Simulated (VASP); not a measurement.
# Cd2SnO3 (P-6m2) in VASP: a series of runs

Cd2SnO3 is run at these levels: PBE; tasks: relaxation of cell and atoms, single point.

All numbers are computed with VASP 6.6.1; they aren't measurements. Logs are shortened: lines on timing, memory, paths and dates and some standing lists are left out, and cuts for length are marked.

## Step 1: The cell of the first run

The structure is hexagonal, space group P-6m2 (No. 187). Conventional cell: a = 4.093 Å, b = 4.093 Å, c = 8.261 Å, α = 90.00°, β = 90.00°, γ = 120.00°. Cd (site symmetry 3m) has 9 O at 3.13 to 3.14 Å and 3 Sn at 3.13 Å and 8 Cd at 4.09 to 4.14 Å within 4.2 Å. Sn (site symmetry -6m2) has 3 O at 2.36 Å and 6 Cd at 3.13 Å within 3.2 Å. Within 3.2 Å of O (site symmetry -6m2) lie 3 O at 2.36 Å and 6 Cd at 3.14 Å. O (site symmetry -6m2) has 3 Sn at 2.36 Å and 6 Cd at 3.13 Å within 3.2 Å. Within 3.2 Å of O (site symmetry -6m2) lie 3 O at 2.36 Å and 6 Cd at 3.14 Å.

The cell was generated, and may not be a known phase.

## Step 2: Relaxation of cell and atoms, PBE

INCAR reads:

```
PREC = Accurate
ENCUT = 600
EDIFF = 1E-7
ISMEAR = 0
SIGMA = 0.1
LREAL = F
LASPH = T
NELM = 100
ALGO = Normal
ISIF = 3
LWAVE = F
LCHARG = F
GGA = PE
IBRION = 2
NSW = 90
EDIFFG = -0.04
```

KPOINTS reads:

```
Automatic mesh
0
Gamma
  6 6 2
```

POSCAR reads:

```
Cd2SnO3
1.0
    4.0925967300      0.0000000000      0.0000000000
   -2.0462983600      3.5442927300      0.0000000000
    0.0000000000      0.0000000000      8.2605222400
Cd Sn O
2 1 3
Direct
    0.6666666700      0.3333333300      0.2494100000
    0.6666666700      0.3333333300      0.7505900000
    0.0000000000      0.0000000000      0.0000000000
    0.0000000000      0.0000000000      0.5000000000
    0.3333333300      0.6666666700      0.0000000000
    0.3333333300      0.6666666700      0.5000000000
```

Potentials or basis: VASP PAW PBE potentials, release 64 (Cd, Sn_d, O).

Command:

```console
> cat potpaw_PBE.64/Cd/POTCAR potpaw_PBE.64/Sn_d/POTCAR potpaw_PBE.64/O/POTCAR > POTCAR
> mpirun -np 1 vasp_std > vasp.out
```

OUTCAR:

```text
PREC = Accurate
   ENCUT = 600
   EDIFF = 1E-7
   ISMEAR = 0
   LREAL = F
   LASPH = T
   NELM = 100
   ISIF = 3
   GGA = PE
   IBRION = 2
   NSW = 90
   EDIFFG = -0.04

 ion  position               nearest neighbor table
   1  0.667  0.333  0.249-   3 3.13   3 3.13   3 3.13
   2  0.667  0.333  0.751-   3 3.13   3 3.13   3 3.13
   3  0.000  0.000  0.000-   5 2.36   5 2.36   5 2.36   1 3.13   2 3.13   2 3.13   1 3.13   2 3.13
                             1 3.13
   4  0.000  0.000  0.500-
   5  0.333  0.667  0.000-   3 2.36   3 2.36   3 2.36
   6  0.333  0.667  0.500-

  LATTYP: Found a hexagonal cell.
 ALAT       =     4.0925967300
 C/A-ratio  =     2.0184061086

  Lattice vectors:

 A1 = (   4.0925967300,   0.0000000000,   0.0000000000)
 A2 = (  -2.0462983600,   3.5442927300,   0.0000000000)
 A3 = (   0.0000000000,   0.0000000000,   8.2605222400)

Analysis of symmetry for initial positions (statically):
=====================================================================
 Subroutine PRICEL returns:
 Original cell was already a primitive cell.

 Routine SETGRP: Setting up the symmetry group for a
 hexagonal supercell.

 Subroutine GETGRP returns: Found 12 space group operations
 (whereof 12 operations were pure point group operations)
 out of a pool of 24 trial point group operations.

The static configuration has the point symmetry D_3h.

Analysis of symmetry for dynamics (positions and initial velocities):
=====================================================================
 Subroutine PRICEL returns:
 Original cell was already a primitive cell.

 Routine SETGRP: Setting up the symmetry group for a
 hexagonal supercell.

 Subroutine GETGRP returns: Found 12 space group operations
 (whereof 12 operations were pure point group operations)
 out of a pool of 24 trial point group operations.

The dynamic configuration has the point symmetry D_3h.

 Subroutine INISYM returns: Found 12 space group operations
 (whereof 12 operations are pure point group operations),
 and found     1 'primitive' translations

----------------------------------------------------------------------------------------

                                     Primitive cell

  volume of cell :     119.8219

  direct lattice vectors                    reciprocal lattice vectors
     4.092596730  0.000000000  0.000000000     0.244343644  0.141071869  0.000000000
    -2.046298360  3.544292730  0.000000000     0.000000000  0.282143738  0.000000000
[... 65 lines left out ...]
   number of dos      NEDOS =    301   number of ions     NIONS =      6
   total plane-waves  NPLWV =  90720
   dimension x,y,z NGX =    36 NGY =   36 NGZ =   70
   dimension x,y,z NGXF=    72 NGYF=   72 NGZF=  140
   ions per type =               2   1   3
   NGX,Y,Z   is equivalent  to a cutoff of  14.62, 14.62, 14.09 a.u.
   NGXF,Y,Z  is equivalent  to a cutoff of  29.25, 29.25, 28.18 a.u.
 SYSTEM =  unknown system
   PREC   = accura    normal or accurate (medium, high low for compatibility)
   ISTART =      0    job   : 0-new  1-cont  2-samecut
   ICHARG =      2    charge: 1-file 2-atom 10-const
   ISPIN  =      1    spin polarized calculation?
   LNONCOLLINEAR =      F non collinear calculations
   LSORBIT =      F    spin-orbit coupling
   LASPH  =      T    aspherical Exc in radial PAW
   ENCUT  =  600.0 eV  44.10 Ry    6.64 a.u.   8.17  8.17 16.50*2*pi/ulx,y,z
   NELM   =    100;   NELMIN=  2; NELMDL= -5     # of ELM steps
   EDIFF  = 0.1E-06   stopping-criterion for ELM
   LREAL  =      F    real-space projection
   EDIFFG = -.4E-01   stopping-criterion for IOM
   NSW    =     90    number of steps for IOM
   IBRION =      2    ionic relax: 0-MD 1-quasi-New 2-CG
   NFREE  =      1    steps in history (QN), initial steepest desc. (CG)
   ISIF   =      3    stress and relaxation
   ISYM   =      2    0-nonsym 1-usesym 2-fastsym
   POTIM  = 0.5000    time-step for ionic-motion
   TEBEG  =    0.0;   TEEND  =   0.0 temperature during run
   PSTRESS=    0.0 pullay stress
   NELECT =      56.0000    total number of electrons
   NUPDOWN=      -1.0000    fix difference up-down
   EMIN   =  10.00;   EMAX   =-10.00  energy-range for DOS
   EFERMI =   0.00;   METHOD = LEGACY
   ISMEAR =     0;   SIGMA  =   0.10  broadening in eV -4-tet -1-fermi 0-gaus
   EFERMI_NEDOS =   21; number of points for ismear=-14 and -15
   IALGO  =     38    algorithm
   IMIX   =      4    mixing-type and parameters
     AMIX     =   0.40;   BMIX     =  1.00
     AMIX_MAG =   1.60;   BMIX_MAG =  1.00
  volume/ion in A,a.u.               =      19.97       134.77
  Fermi-wavevector in a.u.,A,eV,Ry     =   1.270454  2.400809 21.960517  1.614052
  Thomas-Fermi vector in A             =   2.403440
   LORBIT       =      0    0 simple, 1 ext, 2 COOP (PROOUT), +10 PAW based schemes
   GGA     = PE    functional components
   LHFCALC =     F    Hartree Fock is set to
   AEXX    =    0.0000 exact exchange contribution
   IVDW    =     0    specifies the selected vdW correction
   LEPSILON=     F    determine dielectric tensor
   LRPA    =     F    only Hartree local field effects (RPA)
 conjugate gradient relaxation of ions
 non-spin polarized calculation
 Gauss-broadening in eV      SIGMA  =   0.10
  energy-cutoff  :      600.00
  volume of cell :      119.82
 maximum number of plane-waves:      4018
 NGX is ok and might be reduce to    36

--------------------------------------- Ionic step        1  -------------------------------------------

 number of electron      56.0000008 magnetization

 Free energy of the ion-electron system (eV)
  ---------------------------------------------------
  ext. energy  EPLUGINS =         0.00000000
  ---------------------------------------------------
  free energy    TOTEN  =       -17.62400061 eV

  energy without entropy =      -17.57980231  energy(sigma->0) =      -17.60190146

 E-fermi :   1.6390     XC(G=0):  -9.6332

 val. band max:        1.6304959154   @ k =   0.3333   0.1667   0.5000
 cond. band min:       1.6438599251   @ k =   0.5000   0.0000   0.0000
 fundamental gap:      0.0133640097
 Fermi energy:         1.6390164070
[... 1129 lines left out ...]
     32       8.3528      0.00000
     33       9.8988      0.00000

[... ionic steps 4 to 7 ...]

--------------------------------------- Ionic step        8  -------------------------------------------

 number of electron      55.9999997 magnetization

------------------------ aborting loop because EDIFF is reached ----------------------------------------
[... 75 lines left out ...]
--------------------------------------- Ionic step       10  -------------------------------------------

 number of electron      55.9999997 magnetization

 Free energy of the ion-electron system (eV)
  ---------------------------------------------------
  ext. energy  EPLUGINS =         0.00000000
  ---------------------------------------------------
  free energy    TOTEN  =       -20.23165538 eV

  energy without entropy =      -20.21098757  energy(sigma->0) =      -20.22132148

 E-fermi :   3.6032     XC(G=0): -10.5770

 val. band max:        3.5819744710   @ k =   0.1667   0.1667   0.0000
 cond. band min:       3.6638311979   @ k =   0.1667   0.1667   0.0000
 fundamental gap:      0.0818567269
 Fermi energy:         3.6032461192
[... 535 lines left out ...]
  FREE ENERGIE OF THE ION-ELECTRON SYSTEM (eV)
  ---------------------------------------------------
  free  energy   TOTEN  =       -20.2316553832 eV

  energy  without entropy=      -20.2109875697  energy(sigma->0) =      -20.22132148

 reached required accuracy - stopping structural energy minimisation
```

CONTCAR:

```text
Cd2SnO3
   1.00000000000000
     3.7927278332939767   -0.0000000006055834    0.0000000000000000
    -1.8963639125377947    3.2845986495427617   -0.0000000000000000
     0.0000000000000000    0.0000000000000000    7.9466420708382826
  Cd              Sn              O
     2     1     3
Direct
     0.6666666699999979    0.3333333300000021    0.3234172721578414
     0.6666666699999979    0.3333333300000021    0.6765827278421587
     0.0000000000000000    1.0000000000000000    0.0000000000000000
     0.0000000000000000    1.0000000000000000    0.5000000000000000
     0.3333333300000021    0.6666666699999979    0.0000000000000000
     0.3333333300000021    0.6666666699999979    0.5000000000000000

  0.00000000E+00  0.00000000E+00  0.00000000E+00
  0.00000000E+00  0.00000000E+00  0.00000000E+00
  0.00000000E+00  0.00000000E+00  0.00000000E+00
  0.00000000E+00  0.00000000E+00  0.00000000E+00
  0.00000000E+00  0.00000000E+00  0.00000000E+00
  0.00000000E+00  0.00000000E+00  0.00000000E+00
```

It took 15 min on 1 thread of AMD EPYC 7R13 (Zen 3), shared host; peak memory 0.32 GiB.

What came out:

- Free energy: -20.2317 eV
- Relaxed volume: 16.50 Å³/atom
- Relaxed cell: a = 3.793 Å, b = 3.793 Å, c = 7.947 Å, α = 90.00°, β = 90.00°, γ = 120.00°
- Space group after relaxing (to 0.1 Å): P-6m2 (No. 187)
- Energy gained by relaxing: 434.6 meV/atom
- Ionic steps: 10
- Pressure after relaxing: 0.0 GPa
- Largest force after relaxing: 0.024 eV/Å
- Band gap on the k mesh: zero (bands 28 and 29 overlap by 1.11 eV)

Forces in eV/Å, atoms in the order of the input:
```
Cd   0.000  0.000  0.024
Cd   0.000  0.000 -0.024
Sn   0.000  0.000  0.000
O    0.000  0.000  0.000
O    0.000  0.000  0.000
O    0.000  0.000  0.000
```

The path:
```
step  energy change (eV)  largest force (eV/Å)  pressure (GPa)  volume (Å³)
   1              0.0000                1.8631           -8.10       119.82
   2             -1.0362                2.3911           -3.11       103.14
   3             -1.3200                2.6668            5.68        91.50
   4             -1.9516                1.6919            7.94        88.75
   5             -2.1180                0.1952           13.56        86.07
   6             -2.5557                0.6976            2.09        97.70
   7             -2.5573                0.6497            2.58        96.92
   8             -2.6054                0.0601            0.19        98.82
   9             -2.6063                0.0216           -0.17        99.14
  10             -2.6077                0.0242           -0.01        99.00
```

Final structure:
```
Cd Sn O
1.0
     3.79273    0.00000    0.00000
    -1.89636    3.28460    0.00000
     0.00000    0.00000    7.94664
Cd Sn O
2 1 3
Direct
  0.66667 0.33333 0.32342
  0.66667 0.33333 0.67658
  0.00000 0.00000 0.00000
  0.00000 0.00000 0.50000
  0.33333 0.66667 0.00000
  0.33333 0.66667 0.50000
```

Caveat: the k points lie up to 0.40 Å⁻¹ apart in the final cell, too coarse for converged energies and pressures of a metal; the volume moved by over 15 % at a fixed basis, so the end points are rough; spin-orbit coupling is left out, which moves the levels of the heavy elements.

(Part 1 of 2 ends here.)

The gap in the log of VASP goes by the Fermi energy; the results here count the filled bands.